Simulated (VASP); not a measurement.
# K2Al2H7 (a cell with a defect) in VASP: further runs

Runs on K2Al2H7 (a cell with a defect). Level: PBE. Tasks: single point.

Program: VASP 6.6.1. These are calculated values, not measurements. Logs are shortened: lines on timing, memory, paths and dates and some standing lists are left out, and cuts for length are marked.

## (1) The cell of the first run

The cell holds a defect, 11 atoms: a = 5.397 Å, b = 5.397 Å, c = 7.346 Å, α = 68.45°, β = 68.45°, γ = 90.00°.

## (2) Single point, PBE

Contents of INCAR:

```
SYSTEM = K2Al2H7
PREC = Accurate
ENCUT = 400
EDIFF = 1E-6
ISMEAR = 0
SIGMA = 0.1
LREAL = .False.
LASPH = .True.
NELM = 120
ALGO = Normal
ISIF = 2
LWAVE = .False.
LCHARG = .False.
GGA = PE
NBANDS = 26
GGA_COMPAT = .False.
```

Contents of KPOINTS:

```
regular mesh
0
Gamma
  3 3 2
  0 0 0
```

Contents of POSCAR:

```
K2Al2H7
1.0
    0.0000000000      5.3965220000      0.0000000000
    5.3965220000      0.0000000000      0.0000000000
    2.6982610000      2.6982610000     -6.2775970000
K H Al
2 7 2
Direct
    0.3908714844      0.1126548849      0.7643368952
    0.6329817410      0.8743807383      0.2455985945
    0.8338163537      0.8210081042      0.8613257589
    0.2745577350      0.2378876352      0.4222327429
    0.7996656568      0.3223293279      0.8622507944
    0.7897612098      0.3410006933      0.3962460477
    0.1506395456      0.1823577523      0.1220954451
    0.2778438288      0.6599990392      0.6476425613
    0.2387835120      0.6777562430      0.1227318351
    0.9431197710      0.6386562666      0.7206528230
    0.1125468301      0.3587567038      0.2679135026
```

Potentials or basis: VASP PAW PBE potentials, release 64 (K_sv, H, Al).

Started as:

```
> cat potpaw_PBE.64/K_sv/POTCAR potpaw_PBE.64/H/POTCAR potpaw_PBE.64/Al/POTCAR > POTCAR
> mpirun -np 1 vasp_std > vasp.out
```

OUTCAR:

```text
SYSTEM = K2Al2H7
   PREC = Accurate
   ENCUT = 400
   EDIFF = 1E-6
   ISMEAR = 0
   LREAL = .False.
   LASPH = .True.
   NELM = 120
   ISIF = 2
   GGA = PE

 ion  position               nearest neighbor table
   1  0.391  0.113  0.764-
   2  0.633  0.874  0.246-
   3  0.834  0.821  0.861-  10 1.64
   4  0.275  0.238  0.422-  11 1.63
   5  0.800  0.322  0.862-  10 1.64
   6  0.790  0.341  0.396-  11 1.63
   7  0.151  0.182  0.122-  11 1.64
   8  0.278  0.660  0.648-  10 1.68
   9  0.239  0.678  0.123-  11 1.64
  10  0.943  0.639  0.721-   3 1.64   5 1.64   8 1.68
  11  0.113  0.359  0.268-   6 1.63   4 1.63   9 1.64   7 1.64

  LATTYP: Found a body centered tetragonal cell.
 ALAT       =     5.3965220000
 C/A-ratio  =     2.3265343864

  Lattice vectors:

 A1 = (  -2.6982610000,   2.6982610000,   6.2775970000)
 A2 = (   2.6982610000,  -2.6982610000,   6.2775970000)
 A3 = (   2.6982610000,   2.6982610000,  -6.2775970000)

Analysis of symmetry for initial positions (statically):
=====================================================================
 Subroutine PRICEL returns:
 Original cell was already a primitive cell.

 Routine SETGRP: Setting up the symmetry group for a
 body centered tetragonal supercell.

 Subroutine GETGRP returns: Found  1 space group operations
 (whereof  1 operations were pure point group operations)
 out of a pool of 16 trial point group operations.

The static configuration has the point symmetry C_1 .

Analysis of symmetry for dynamics (positions and initial velocities):
=====================================================================
 Subroutine PRICEL returns:
 Original cell was already a primitive cell.

 Routine SETGRP: Setting up the symmetry group for a
 body centered tetragonal supercell.

 Subroutine GETGRP returns: Found  1 space group operations
 (whereof  1 operations were pure point group operations)
 out of a pool of 16 trial point group operations.

The dynamic configuration has the point symmetry C_1 .

 Subroutine INISYM returns: Found  1 space group operations
 (whereof  1 operations are pure point group operations),
 and found     1 'primitive' translations

----------------------------------------------------------------------------------------

                                     Primitive cell

  volume of cell :     182.8190

  direct lattice vectors                    reciprocal lattice vectors
     0.000000000  5.396522000  0.000000000     0.000000000  0.185304535  0.079648311
     5.396522000  0.000000000  0.000000000     0.185304535  0.000000000  0.079648311
     2.698261000  2.698261000 -6.277597000     0.000000000  0.000000000 -0.159296623

  length of vectors
     5.396522000  5.396522000  7.346390198     0.201696862  0.201696862  0.159296623

  position of ions in fractional coordinates (direct lattice)
     0.390871484  0.112654885  0.764336895
     0.632981741  0.874380738  0.245598595
     0.833816354  0.821008104  0.861325759
     0.274557735  0.237887635  0.422232743
     0.799665657  0.322329328  0.862250794
     0.789761210  0.341000693  0.396246048
     0.150639546  0.182357752  0.122095445
     0.277843829  0.659999039  0.647642561
     0.238783512  0.677756243  0.122731835
     0.943119771  0.638656267  0.720652823
     0.112546830  0.358756704  0.267913503

  ion indices of the primitive-cell ions
   primitive index   ion index
                 1           1
                 2           2
                 3           3
                 4           4
                 5           5
                 6           6
                 7           7
                 8           8
                 9           9
                10          10
                11          11

----------------------------------------------------------------------------------------

 KPOINTS: regular mesh

Automatic generation of k-mesh.
 Grid dimensions read from file:
[... 24 lines left out ...]
|     Your reciprocal lattice and k-lattice belong to different lattice       |
|     classes:                                                                |
|                                                                             |
|        The reciprocal lattice is body-centered tetragonal,                  |
|        whereas your k-lattice is base-centered monoclinic.                  |
|                                                                             |
|     Results are often still useful ...                                      |
|                                                                             |
 -----------------------------------------------------------------------------

 WARNING: IBZKPT: internal override: KBLOWUP is changed to .FALSE.
      ... skipping the blow-up phase ...

 Subroutine IBZKPT returns following result:
 ===========================================

 Found     10 irreducible k-points:

 Following reciprocal coordinates:
            Coordinates               Weight
  0.000000  0.000000  0.000000      1.000000
  0.333333  0.000000  0.000000      2.000000
  0.000000  0.333333  0.000000      2.000000
  0.333333  0.333333  0.000000      2.000000
 -0.333333  0.333333  0.000000      2.000000
  0.000000  0.000000  0.500000      1.000000
  0.333333  0.000000  0.500000      2.000000
  0.000000  0.333333  0.500000      2.000000
  0.333333  0.333333  0.500000      2.000000
 -0.333333  0.333333  0.500000      2.000000
   k-points           NKPTS =     10   k-points in BZ     NKDIM =     10   number of bands    NBANDS=     26
   number of dos      NEDOS =    301   number of ions     NIONS =     11
   total plane-waves  NPLWV =  62208
   dimension x,y,z NGX =    36 NGY =   36 NGZ =   48
   dimension x,y,z NGXF=    72 NGYF=   72 NGZF=   96
   ions per type =               2   7   2
   NGX,Y,Z   is equivalent  to a cutoff of  11.09, 11.09, 10.86 a.u.
   NGXF,Y,Z  is equivalent  to a cutoff of  22.18, 22.18, 21.72 a.u.
 SYSTEM =  K2Al2H7
   PREC   = accura    normal or accurate (medium, high low for compatibility)
   ISTART =      0    job   : 0-new  1-cont  2-samecut
   ICHARG =      2    charge: 1-file 2-atom 10-const
   ISPIN  =      1    spin polarized calculation?
   LNONCOLLINEAR =      F non collinear calculations
   LSORBIT =      F    spin-orbit coupling
   LASPH  =      T    aspherical Exc in radial PAW
   ENCUT  =  400.0 eV  29.40 Ry    5.42 a.u.   8.80  8.80 11.98*2*pi/ulx,y,z
   NELM   =    120;   NELMIN=  2; NELMDL= -5     # of ELM steps
   EDIFF  = 0.1E-05   stopping-criterion for ELM
   LREAL  =      F    real-space projection
   EDIFFG = 0.1E-04   stopping-criterion for IOM
   NSW    =      0    number of steps for IOM
   IBRION =     -1    ionic relax: 0-MD 1-quasi-New 2-CG
   NFREE  =      0    steps in history (QN), initial steepest desc. (CG)
   ISIF   =      2    stress and relaxation
   ISYM   =      2    0-nonsym 1-usesym 2-fastsym
   POTIM  = 0.5000    time-step for ionic-motion
   TEBEG  =    0.0;   TEEND  =   0.0 temperature during run
   PSTRESS=    0.0 pullay stress
   NELECT =      31.0000    total number of electrons
   NUPDOWN=      -1.0000    fix difference up-down
   EMIN   =  10.00;   EMAX   =-10.00  energy-range for DOS
   EFERMI =   0.00;   METHOD = LEGACY
   ISMEAR =     0;   SIGMA  =   0.10  broadening in eV -4-tet -1-fermi 0-gaus
   EFERMI_NEDOS =   21; number of points for ismear=-14 and -15
   IALGO  =     38    algorithm
   IMIX   =      4    mixing-type and parameters
     AMIX     =   0.40;   BMIX     =  1.00
     AMIX_MAG =   1.60;   BMIX_MAG =  1.00
  volume/ion in A,a.u.               =      16.62       112.16
  Fermi-wavevector in a.u.,A,eV,Ry     =   0.906125  1.712329 11.171243  0.821063
  Thomas-Fermi vector in A             =   2.029776
   LORBIT       =      0    0 simple, 1 ext, 2 COOP (PROOUT), +10 PAW based schemes
   GGA     = PE    functional components
   LHFCALC =     F    Hartree Fock is set to
   AEXX    =    0.0000 exact exchange contribution
   IVDW    =     0    specifies the selected vdW correction
   LEPSILON=     F    determine dielectric tensor
   LRPA    =     F    only Hartree local field effects (RPA)
 non-spin polarized calculation
 Gauss-broadening in eV      SIGMA  =   0.10
  energy-cutoff  :      400.00
  volume of cell :      182.82
 maximum number of plane-waves:      3364
   NGX = 17   NGY = 17   NGZ = 23

 number of electron      31.0000000 magnetization

 Free energy of the ion-electron system (eV)
  ---------------------------------------------------
  ext. energy  EPLUGINS =         0.00000000
  ---------------------------------------------------
  free energy    TOTEN  =       -34.03170797 eV

  energy without entropy =      -34.00412019  energy(sigma->0) =      -34.01791408

 E-fermi :   0.8265     XC(G=0):  -7.3069

 val. band max:        0.8228108618   @ k =   0.3333   0.0000   0.5000
 cond. band min:       0.9646336074   @ k =   0.0000   0.0000   0.0000
 fundamental gap:      0.1418227456
 Fermi energy:         0.8264865686

 k-point     1 :       0.0000    0.0000    0.0000
  band No.  band energies     occupation
      1     -30.1717      2.00000
      2     -30.0102      2.00000
      3     -13.7083      2.00000
      4     -13.6682      2.00000
      5     -13.6607      2.00000
      6     -13.5176      2.00000
[... 279 lines left out ...]
     25       6.2439      0.00000
     26       6.7132      0.00000

------------------------ aborting loop because EDIFF is reached ----------------------------------------

  FORCE on cell =-STRESS in cart. coord.  units (eV):
  Direction    XX          YY          ZZ          XY          YZ          ZX
  --------------------------------------------------------------------------------------
  -------------------------------------------------------------------------------------
  Total       -0.5300393     -1.4748265      0.5859219      0.0050149     -0.1747864     -0.0557719
  in kB       -4.6451241    -12.9249890      5.1348641      0.0439494     -1.5317821     -0.4887698
  external PRESSURE =      -4.1450830 kB  Pullay stress =       0.0000000 kB

 VOLUME and BASIS-vectors are now :
 -----------------------------------------------------------------------------
  energy-cutoff  :      400.00
  volume of cell :      182.82
      direct lattice vectors                 reciprocal lattice vectors
     0.000000000  5.396522000  0.000000000     0.000000000  0.185304535  0.079648311
     5.396522000  0.000000000  0.000000000     0.185304535  0.000000000  0.079648311
     2.698261000  2.698261000 -6.277597000     0.000000000  0.000000000 -0.159296623

 POSITION                                       TOTAL-FORCE (eV/Angst)
 -----------------------------------------------------------------------------------
      2.67032      4.17173     -4.79820        -0.000122      0.025905      0.004849
      5.38130      4.07859     -1.54177         0.001949      0.009463     -0.001108
      6.75467      6.82379     -5.40706         0.010689      0.031080     -0.004396
      2.42306      2.62095     -2.65061         0.004357     -0.004169     -0.032186
      4.06604      6.64199     -5.41286         0.014560      0.007684      0.002754
      2.90939      5.33114     -2.48747        -0.004998     -0.011620      0.033889
      1.31354      1.14237     -0.76647         0.010616      0.028437     -0.004902
      5.30921      3.24690     -4.06564        -0.015683     -0.166307     -0.000200
      3.98869      1.61976     -0.77046        -0.009382      0.018907     -0.004587
      5.39103      7.03408     -4.52397        -0.001918      0.050111      0.005260
      2.65894      1.33026     -1.68185        -0.010068      0.010509      0.000627
 -----------------------------------------------------------------------------------
    total drift:                               -0.000014      0.000109      0.000033

  FREE ENERGIE OF THE ION-ELECTRON SYSTEM (eV)
  ---------------------------------------------------
  free  energy   TOTEN  =       -34.0317079675 eV

  energy  without entropy=      -34.0041201902  energy(sigma->0) =      -34.01791408
```

Run time: 23 s. Hardware: 1 thread of Intel Xeon 8481C, shared host; peak memory 0.24 GiB.

What came out:

```yaml
Free_energy: -34.0317 eV
Pressure: -0.4 GPa
Largest_force: 0.167 eV/Å
Band_gap_on_the_k_mesh: zero (an odd number of electrons rules out a gap without spin polarisation)
```

Forces in eV/Å, atoms in the order of the input:
```
K    0.000  0.026  0.005
K    0.002  0.009 -0.001
H    0.011  0.031 -0.004
H    0.004 -0.004 -0.032
H    0.015  0.008  0.003
H   -0.005 -0.012  0.034
H    0.011  0.028 -0.005
H   -0.016 -0.166  0.000
H   -0.009  0.019 -0.005
Al  -0.002  0.050  0.005
Al  -0.010  0.011  0.001
```

Levels at points of the mesh, in eV from the Fermi level:
```tsv
k point	band 13	band 14	band 15	band 16	band 17	band 18	band 19	band 20
(0.00, 0.00, 0.00)	-3.51	-3.24	-3.05	0.14	1.90	2.18	3.04	3.16
(0.00, 0.00, 0.50)	-3.65	-3.21	-2.85	0.45	2.44	2.62	2.72	3.09
```

Caveat: the k points lie up to 0.50 Å⁻¹ apart, too coarse for converged energies and pressures of a metal; an odd number of electrons without spin polarisation forces a metal; a magnetic or distorted state may lie lower.

## (3) Single point, PBE

Contents of INCAR:

```
  PREC = Accurate
  ENCUT = 400
  EDIFF = 1E-6
  ISMEAR = 0
  SIGMA = 0.1
  LREAL = F
  LASPH = T
  NELM = 120
  ALGO = Normal
  ISIF = 2
  LWAVE = F
  LCHARG = F
  GGA = PE
  NBANDS = 26
  GGA_COMPAT = F
```

Contents of KPOINTS:

```
Automatic mesh
0
Gamma
  3 3 2
```

Contents of POSCAR:

```
K2Al2H7
1.0
    0.0000000000      5.3965220000      0.0000000000
    5.3965220000      0.0000000000      0.0000000000
    2.6982610000      2.6982610000     -6.2775970000
K H Al
2 7 2
Direct
    0.3512936643      0.1238321623      0.7647736865
    0.6248643933      0.8790812760      0.2460731391
    0.8415909207      0.8196706913      0.8611376296
    0.3172908257      0.2599442607      0.3989125138
    0.8110041675      0.3192561491      0.8634743517
    0.8082339277      0.3373528676      0.4200304671
    0.1469643692      0.1918051018      0.1251697106
    0.5789402186      0.6922922998      0.6480779190
    0.2354533093      0.6902271432      0.1199261437
    0.8406173573      0.6418245051      0.7216106736
    0.1253981696      0.3690547321      0.2681905194
```

Potentials or basis: VASP PAW PBE potentials, release 64 (K_sv, H, Al).

Started as:

```
> cat potpaw_PBE.64/K_sv/POTCAR potpaw_PBE.64/H/POTCAR potpaw_PBE.64/Al/POTCAR > POTCAR
> mpirun -np 1 vasp_std > vasp.out
```

Wall time 47 s (1 thread of Intel Xeon (Emerald Rapids), shared host); peak memory 0.24 GiB.

It converged, with:

```yaml
Free_energy: -34.0292 eV
Pressure: -0.4 GPa
Largest_force: 0.177 eV/Å
Band_gap_on_the_k_mesh: zero (an odd number of electrons rules out a gap without spin polarisation)
```

Forces on the atoms (eV/Å):
```
K   -0.006 -0.028  0.005
K   -0.005 -0.010 -0.006
H   -0.014 -0.006 -0.001
H    0.008  0.013  0.034
H   -0.005 -0.039 -0.002
H   -0.005  0.003 -0.032
H    0.008 -0.024 -0.004
H    0.004  0.176 -0.008
H   -0.009 -0.027  0.000
Al   0.013 -0.050  0.017
Al   0.012 -0.008 -0.003
```

Stress tensor (GPa, compression positive):
```
-0.45  0.03  0.05
 0.03 -1.31  0.16
 0.05  0.16  0.55
```

Levels at points of the mesh, in eV from the Fermi level:
```
           k point  band 13  band 14  band 15  band 16  band 17  band 18  band 19  band 20
(0.00, 0.00, 0.00)    -3.52    -3.25    -3.05     0.14     1.90     2.17     3.04     3.14
(0.00, 0.00, 0.50)    -3.66    -3.22    -2.86     0.46     2.43     2.61     2.71     3.09
```

Caveat: the k points lie up to 0.50 Å⁻¹ apart, too coarse for converged energies and pressures of a metal; an odd number of electrons without spin polarisation forces a metal; a magnetic or distorted state may lie lower.

(Continued in part 2 of 2.)

The gap in the log of VASP goes by the Fermi energy; the results here count the filled bands.